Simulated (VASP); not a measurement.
**KAl: single point with PBE**

The system is KAl.

```
K Al
1.0
     4.12550    0.00000    0.00000
     0.00000    4.12550    0.00000
     0.00000    0.00000    4.12550
K Al
1 1
Cartesian
  2.0627 2.0627 2.0627
  0.0000 0.0000 0.0000
```

The cell was generated, and may not be a known phase.

- Program: VASP 6.6.1
- Task: single point
- Functional: PBE
- Potentials or basis: VASP PAW PBE potentials, release 64 (K_sv, Al)
- Cutoff: 520 eV
- k mesh: 14 × 14 × 14
- Occupations: gaussian, width 0.1 eV
- Spin: no spin polarisation

The pressure is 0.0 GPa and the band gap on the k mesh is zero (bands 6 and 7 overlap by 2.99 eV).

Levels at points of the mesh, in eV from the Fermi level:
```tsv
k point	band 3	band 4	band 5	band 6	band 7	band 8	band 9	band 10
(0.00, 0.00, 0.00)	-14.03	-14.03	-5.59	2.68	2.68	2.68	2.90	2.90
(0.50, 0.00, 0.00)	-14.01	-14.01	-4.31	-1.72	2.59	2.59	4.47	5.49
(0.50, 0.50, 0.00)	-14.16	-14.00	-3.72	-0.32	-0.32	2.20	3.86	5.34
(0.50, 0.50, 0.50)	-14.14	-14.14	-2.53	-0.28	-0.28	-0.28	4.13	4.13
```

It took 34 s on 1 thread of Intel(R) Xeon(R) Platinum 8488C (Sapphire Rapids), on a shared host, peak memory 0.25 GiB.
